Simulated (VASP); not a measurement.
# Rh (Fm-3m) in VASP: single point with LDA

Aim: the single point of Rh with LDA.

Program: VASP 6.6.1. These are calculated values, not measurements. Logs are shortened: lines on timing, memory, paths and dates and some standing lists are left out, and cuts for length are marked.

## (1) The cell of the first run

It takes space group Fm-3m (No. 225, cubic). Conventional cell: a = 3.754 Å, b = 3.754 Å, c = 3.754 Å, α = 90.00°, β = 90.00°, γ = 90.00°. Within 3.5 Å of Rh (site symmetry m-3m) lie 12 Rh at 2.65 Å.

## (2) Single point, LDA

Contents of INCAR:

```
PREC = Accurate
ENCUT = 620
EDIFF = 1E-6
ISMEAR = 0
SIGMA = 0.1
LREAL = F
LASPH = T
NELM = 120
ALGO = Normal
ISIF = 2
LWAVE = F
LCHARG = T
LELF = T
LVHAR = T
ISYM = 0
NBANDS = 14
GGA_COMPAT = F
```

Contents of KPOINTS:

```
regular mesh
0
Gamma
  15 15 16
```

Contents of POSCAR:

```
Rh
1.0
    2.6542592381      0.0000000000      0.0000000000
   -1.3271296191      2.2986559285      0.0000000000
    1.3271296191      0.7662186428      2.1671935928
Rh
1
Direct
    0.0000000000      0.0000000000      0.0000000000
```

Potentials or basis: VASP PAW LDA potentials, release 64 (Rh_sv_GW).

Started as:

```sh
cat potpaw_LDA.64/Rh_sv_GW/POTCAR > POTCAR
mpirun -np 1 vasp_std > vasp.out
```

OUTCAR:

```text
PREC = Accurate
   ENCUT = 620
   EDIFF = 1E-6
   ISMEAR = 0
   LREAL = F
   LASPH = T
   NELM = 120
   ISIF = 2
   ISYM = 0

 ion  position               nearest neighbor table
   1  0.000  0.000  0.000-

IMPORTANT INFORMATION: All symmetrisations will be switched off!
NOSYMM: (Re-)initialisation of all symmetry stuff for point group C_1.

----------------------------------------------------------------------------------------

                                     Primitive cell

  volume of cell :      13.2225

  direct lattice vectors                    reciprocal lattice vectors
     2.654259238  0.000000000  0.000000000     0.376752951  0.217518418 -0.307617496
    -1.327129619  2.298655929  0.000000000     0.000000000  0.435036835 -0.153808748
     1.327129619  0.766218643  2.167193593     0.000000000  0.000000000  0.461426244

  length of vectors
     2.654259238  2.654259238  2.654259238     0.532809133  0.461426244  0.461426244

  position of ions in fractional coordinates (direct lattice)
     0.000000000  0.000000000  0.000000000

  ion indices of the primitive-cell ions
   primitive index   ion index
                 1           1

----------------------------------------------------------------------------------------

 KPOINTS: regular mesh

Automatic generation of k-mesh.
 Grid dimensions read from file:
 generate k-points for:   15   15   16

 Generating k-lattice:

  Cartesian coordinates                     Fractional coordinates (reciprocal lattice)
     0.025116863  0.014501228 -0.020507833     0.066666667  0.000000000 -0.000000000
     0.000000000  0.029002456 -0.010253917     0.000000000  0.066666667  0.000000000
     0.000000000  0.000000000  0.028839140     0.000000000  0.000000000  0.062500000

  Length of vectors
     0.035520609  0.030761750  0.028839140

  Shift w.r.t. Gamma in fractional coordinates (k-lattice)
     0.000000000  0.000000000  0.000000000

 -----------------------------------------------------------------------------
|                                                                             |
|           W    W    AA    RRRRR   N    N  II  N    N   GGGG   !!!           |
|           W    W   A  A   R    R  NN   N  II  NN   N  G    G  !!!           |
|           W    W  A    A  R    R  N N  N  II  N N  N  G       !!!           |
|           W WW W  AAAAAA  RRRRR   N  N N  II  N  N N  G  GGG   !            |
|           WW  WW  A    A  R   R   N   NN  II  N   NN  G    G                |
|           W    W  A    A  R    R  N    N  II  N    N   GGGG   !!!           |
|                                                                             |
|     Your reciprocal lattice and k-lattice belong to different lattice       |
|     classes:                                                                |
|                                                                             |
|        The reciprocal lattice is body-centered cubic,                       |
|        whereas your k-lattice is base-centered monoclinic.                  |
|                                                                             |
|     Results are often still useful ...                                      |
|                                                                             |
 -----------------------------------------------------------------------------

 WARNING: IBZKPT: internal override: KBLOWUP is changed to .FALSE.
      ... skipping the blow-up phase ...

 Subroutine IBZKPT returns following result:
 ===========================================

 Found   1801 irreducible k-points:

 Following reciprocal coordinates:
            Coordinates               Weight
  0.000000  0.000000  0.000000      1.000000
  0.066667  0.000000 -0.000000      2.000000
  0.133333  0.000000 -0.000000      2.000000
  0.200000 -0.000000  0.000000      2.000000
  0.266667  0.000000 -0.000000      2.000000
  0.333333 -0.000000 -0.000000      2.000000
[... 16 lines left out ...]
 -0.066667  0.066667  0.000000      2.000000
  0.000000  0.133333  0.000000      2.000000
 [... further k-points ...]
   k-points           NKPTS =   1801   k-points in BZ     NKDIM =   1801   number of bands    NBANDS=     14
   number of dos      NEDOS =    301   number of ions     NIONS =      1
   total plane-waves  NPLWV =  13824
   dimension x,y,z NGX =    24 NGY =   24 NGZ =   24
   dimension x,y,z NGXF=    48 NGYF=   48 NGZF=   48
   ions per type =               1
   NGX,Y,Z   is equivalent  to a cutoff of  15.03, 15.03, 15.03 a.u.
   NGXF,Y,Z  is equivalent  to a cutoff of  30.06, 30.06, 30.06 a.u.
 SYSTEM =  unknown system
   PREC   = accura    normal or accurate (medium, high low for compatibility)
   ISTART =      0    job   : 0-new  1-cont  2-samecut
   ICHARG =      2    charge: 1-file 2-atom 10-const
   ISPIN  =      1    spin polarized calculation?
   LNONCOLLINEAR =      F non collinear calculations
   LSORBIT =      F    spin-orbit coupling
   LASPH  =      T    aspherical Exc in radial PAW
   ENCUT  =  620.0 eV  45.57 Ry    6.75 a.u.   5.39  5.39  5.39*2*pi/ulx,y,z
   NELM   =    120;   NELMIN=  2; NELMDL= -5     # of ELM steps
   EDIFF  = 0.1E-05   stopping-criterion for ELM
   LREAL  =      F    real-space projection
   EDIFFG = 0.1E-04   stopping-criterion for IOM
   NSW    =      0    number of steps for IOM
   IBRION =     -1    ionic relax: 0-MD 1-quasi-New 2-CG
   NFREE  =      0    steps in history (QN), initial steepest desc. (CG)
   ISIF   =      2    stress and relaxation
   ISYM   =      0    0-nonsym 1-usesym 2-fastsym
   POTIM  = 0.5000    time-step for ionic-motion
   TEBEG  =    0.0;   TEEND  =   0.0 temperature during run
   PSTRESS=    0.0 pullay stress
   NELECT =      17.0000    total number of electrons
   NUPDOWN=      -1.0000    fix difference up-down
   EMIN   =  10.00;   EMAX   =-10.00  energy-range for DOS
   EFERMI =   0.00;   METHOD = LEGACY
   ISMEAR =     0;   SIGMA  =   0.10  broadening in eV -4-tet -1-fermi 0-gaus
   EFERMI_NEDOS =   21; number of points for ismear=-14 and -15
   IALGO  =     38    algorithm
   IMIX   =      4    mixing-type and parameters
     AMIX     =   0.40;   BMIX     =  1.00
     AMIX_MAG =   1.60;   BMIX_MAG =  1.00
  volume/ion in A,a.u.               =      13.22        89.23
  Fermi-wavevector in a.u.,A,eV,Ry     =   1.780134  3.363966 43.115211  3.168879
  Thomas-Fermi vector in A             =   2.844987
   LORBIT       =      0    0 simple, 1 ext, 2 COOP (PROOUT), +10 PAW based schemes
   GGA     = CA    functional components
   LHFCALC =     F    Hartree Fock is set to
   AEXX    =    0.0000 exact exchange contribution
   IVDW    =     0    specifies the selected vdW correction
   LEPSILON=     F    determine dielectric tensor
   LRPA    =     F    only Hartree local field effects (RPA)
 non-spin polarized calculation
 Gauss-broadening in eV      SIGMA  =   0.10
  energy-cutoff  :      620.00
  volume of cell :       13.22
 maximum number of plane-waves:       483
 NGX is ok and might be reduce to    24

 number of electron      17.0000003 magnetization

 Free energy of the ion-electron system (eV)
  ---------------------------------------------------
  ext. energy  EPLUGINS =         0.00000000
  ---------------------------------------------------
  free energy    TOTEN  =        -7.83073482 eV

  energy without entropy =       -7.82414912  energy(sigma->0) =       -7.82744197

 E-fermi :  11.2911     XC(G=0): -14.6758

 val. band max:       11.2910502569   @ k =   0.2000   0.4000   0.3125
 cond. band min:      11.2912233623   @ k =   0.3333   0.4000   0.1250
 fundamental gap:      0.0001731055
 Fermi energy:        11.2910670500

 k-point     1 :       0.0000    0.0000    0.0000
  band No.  band energies     occupation
      1     -67.3016      2.00000
      2     -34.9439      2.00000
      3     -34.9405      2.00000
      4     -34.9367      2.00000
      5       2.9670      2.00000
      6       7.9722      2.00000
      7       7.9735      2.00000
      8       7.9744      2.00000
      9      10.2323      2.00000
     10      10.2340      2.00000
     11      26.9873      0.00000
     12      32.4872      0.00000
     13      32.4889      0.00000
     14      32.4896      0.00000

 k-point     2 :       0.0667    0.0000   -0.0000
  band No.  band energies     occupation
      1     -67.2938      2.00000
      2     -34.9773      2.00000
      3     -34.9577      2.00000
      4     -34.9511      2.00000
      5       3.2145      2.00000
      6       7.8034      2.00000
      7       8.1024      2.00000
      8       8.1044      2.00000
      9      10.0512      2.00000
     10      10.2961      2.00000
     11      27.3637      0.00000
     12      31.8474      0.00000
     13      32.5641      0.00000
     14      32.5663      0.00000

 k-point     3 :       0.1333    0.0000   -0.0000
  band No.  band energies     occupation
      1     -67.2716      2.00000
      2     -35.0810      2.00000
      3     -34.9964      2.00000
      4     -34.9899      2.00000
      5       3.9078      2.00000
      6       7.3486      2.00000
      7       8.4875      2.00000
      8       8.4895      2.00000
      9       9.5858      2.00000
     10      10.4797      2.00000
     11      28.4123      0.00000
     12      30.8580      0.00000
     13      32.5518      0.00000
     14      32.5536      0.00000
[... 324 lines left out ...]
 k-point    23 :      -0.0667    0.0667    0.0000
  band No.  band energies     occupation
      1     -67.2958      2.00000
      2     -34.9812      2.00000
      3     -34.9466      2.00000
      4     -34.9422      2.00000
      5       3.1525      2.00000
      6       7.8880      2.00000
      7       8.0473      2.00000
      8       8.0482      2.00000
      9      10.1897      2.00000
     10      10.1912      2.00000
     11      27.2655      0.00000
     12      31.6130      0.00000
     13      32.7664      0.00000
     14      32.7683      0.00000

 k-point    24 :       0.0000    0.1333    0.0000
  band No.  band energies     occupation
      1     -67.2791      2.00000
      2     -35.0884      2.00000
      3     -34.9612      2.00000
      4     -34.9567      2.00000
      5       3.6700      2.00000
      6       7.6981      2.00000
      7       8.2272      2.00000
      8       8.2274      2.00000
      9      10.1153      2.00000
     10      10.1162      2.00000
     11      27.9771      0.00000
     12      29.8693      0.00000
     13      33.5690      0.00000
     14      33.5709      0.00000

 [... further k-points ...]

------------------------ aborting loop because EDIFF is reached ----------------------------------------

  FORCE on cell =-STRESS in cart. coord.  units (eV):
  Direction    XX          YY          ZZ          XY          YZ          ZX
  --------------------------------------------------------------------------------------
  -------------------------------------------------------------------------------------
  Total        0.0384228      0.0291058      0.0526525      0.0080607      0.0011410      0.0019692
  in kB        4.6556908      3.5267575      6.3799150      0.9767159      0.1382513      0.2386088
  external PRESSURE =       4.8541211 kB  Pullay stress =       0.0000000 kB

 VOLUME and BASIS-vectors are now :
 -----------------------------------------------------------------------------
  energy-cutoff  :      620.00
  volume of cell :       13.22
      direct lattice vectors                 reciprocal lattice vectors
     2.654259238  0.000000000  0.000000000     0.376752951  0.217518418 -0.307617496
    -1.327129619  2.298655929  0.000000000     0.000000000  0.435036835 -0.153808748
     1.327129619  0.766218643  2.167193593     0.000000000  0.000000000  0.461426244

 POSITION                                       TOTAL-FORCE (eV/Angst)
 -----------------------------------------------------------------------------------
      0.00000      0.00000      0.00000        -0.000003      0.000000      0.000001
 -----------------------------------------------------------------------------------
    total drift:                               -0.000003      0.000000      0.000001

  FREE ENERGIE OF THE ION-ELECTRON SYSTEM (eV)
  ---------------------------------------------------
  free  energy   TOTEN  =        -7.8307348206 eV

  energy  without entropy=       -7.8241491168  energy(sigma->0) =       -7.82744197
```

It took 5.5 min on 1 thread of Intel Xeon Platinum 8259CL at 2.50GHz (Skylake/Cascade Lake), shared host; peak memory 0.63 GiB.

What came out:

* Free energy: -7.8307 eV
* Pressure: 0.5 GPa
* Band gap on the k mesh: zero (an odd number of electrons rules out a gap without spin polarisation)
